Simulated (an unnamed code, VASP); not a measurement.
Two plane-wave programs on WS

```
CELL_PARAMETERS angstrom
3.44485 0.00000 0.00000
0.00000 3.44485 0.00000
0.00000 0.00000 3.44485
ATOMIC_POSITIONS crystal
W 0.50000 0.50000 0.50000
S 0.00000 0.00000 0.00000
```

Change from the starting cell: species swapped into the MnAu type (Pm-3m, No. 221).

Alike in both runs: task relaxation of cell and atoms; functional PBE; k mesh 6 × 6 × 6; occupations gaussian, width 0.1 eV; no spin polarisation.

|  | VASP | unnamed code |
| --- | --- | --- |
| version | VASP 6.6.1 | unnamed code |
| potentials or method | VASP PAW PBE potentials, release 64 (W_sv, S), cutoff 600 eV | scalar-relativistic, plane waves, PAW |
| valence electrons in the cell | 20 | 20 |

|  | VASP | unnamed code | unnamed code less VASP |
| --- | --- | --- | --- |
| gap on the k mesh at the Fermi level, each at its own relaxed structure (eV) | none | none | - |
| relaxed volume (Å³/atom) | 13.61 | 13.60 | -0.017 |
| relaxed cell length with the largest relative difference (Å) | 3.008 | 3.007 | -0.0013 |

A gap of «none» marks a metal or a gap that the smearing closes.

Neither program's run includes spin-orbit coupling. Noted on VASP's run: the volume moved by over 15 %.

Time and hardware:

|  | VASP | unnamed code |
| --- | --- | --- |
| wall time | not given | 4.7 s |
| run on | 1 core | 1 thread |
| processor | AMD EPYC 7R13 | Intel Xeon Platinum 8259CL (Skylake/Cascade Lake) |
| launch command | `mpirun -np 1 vasp_std > vasp.out` | `dft run input.yaml --threads 1 --pin off --max-ram 2048MiB --backend cpu --events-out ev --progress --plain --runs-dir out` |

Each time is that of a single run on a host shared with other jobs, which can slow it. The unnamed code's time covers its whole relaxation, of 5 steps. The unnamed code was a development build.
